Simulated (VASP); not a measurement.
A run of VASP 6.6.1 is set up as follows.

File INCAR:

```
PREC     = Accurate       # precision mode
ENCUT    = 520            # plane-wave cutoff, eV
EDIFF    = 1E-6           # SCF threshold, eV
ISMEAR   = -1             # smearing method
SIGMA    = 0.01           # smearing width, eV
LREAL    = Auto         
LASPH    = True           # aspherical terms in the spheres
NELM     = 120            # most SCF steps
ALGO     = Normal         # electronic algorithm
ISIF     = 2              # what is computed and relaxed
LWAVE    = False          # write WAVECAR
LCHARG   = False          # write CHGCAR
GGA      = PE             # functional
NELECT   = 138.0        
NBANDS   = 92             # bands
GGA_COMPAT= False
```

The input KPOINTS:

```
regular mesh
0
Gamma
  1 1 1
```

POSCAR

```
Al16CuN16
1.0
    6.2595139100      0.0000000600      0.0000000000
   -3.1297570100      5.4208980300      0.0000000000
    0.0000000000      0.0000000000     10.0348065900
Al N Cu
16 16 1
Direct
    0.3427720244      0.1716095699      0.2342900163
    0.1746741178      0.3495821133      0.5084120909
    0.3342731241      0.1673645169      0.7487944020
    0.1665748192      0.3333978946      0.9946291351
    0.3332867098      0.6668625678      0.2458936281
    0.1746912701      0.8255600760      0.5083943526
    0.3333157746      0.6668826752      0.7546852978
    0.1665899152      0.8336292188      0.9946391005
    0.8285783614      0.1715774665      0.2342988855
    0.6666847989      0.3335836516      0.4992490842
    0.8328529178      0.1673386854      0.7487998829
    0.6666684652      0.3335628064      0.9892491610
    0.8285985787      0.6574674400      0.2343042667
    0.6506057371      0.8255320311      0.5083674463
    0.8328684838      0.6659839256      0.7488100476
    0.6667617663      0.8336057854      0.9946496637
    0.3399290600      0.1701987336      0.4455513876
    0.1671861323      0.3346202013      0.1878797546
    0.3327051262      0.1665753488      0.9408168374
    0.1678679364      0.3359790167      0.6963418714
    0.3332828805      0.6668590628      0.4405618544
    0.1672091839      0.8330206481      0.1878867304
    0.3333016449      0.6668732671      0.9441840174
    0.1678792124      0.8323458521      0.6963286175
    0.8300173788      0.1701705041      0.4455140176
    0.6666680354      0.3335635443      0.1814856105
    0.8336189091      0.1665426918      0.9408178339
    0.6666925299      0.3335869721      0.6918411369
    0.8300373090      0.6603167834      0.4454716650
    0.6655136076      0.8329824570      0.1878931082
    0.8336381594      0.6675395718      0.9408252083
    0.6642047717      0.8323250014      0.6963058966
    0.0000435749      0.0002772603      0.3770505157
```

Potentials or basis: VASP PAW PBE potentials, release 64 (Al, N, Cu).

The run is started by

```bash
$ cat potpaw_PBE.64/Al/POTCAR potpaw_PBE.64/N/POTCAR potpaw_PBE.64/Cu/POTCAR > POTCAR
$ mpirun -np 1 vasp_gam > vasp.out
```

(1) Estimate the largest force.

## Answers

(1) 0.029 eV/Å.

Caveat: the k points lie up to 1.16 Å⁻¹ apart, too coarse for converged energies, forces and pressures; the cell carries a net charge on a neutralising background, which shifts energy and pressure.

Timing: the PBE single point behind this (33 atoms in its input) took 84 s (wall time) on one MPI rank of Intel Xeon 8481C. The host was shared with other jobs.
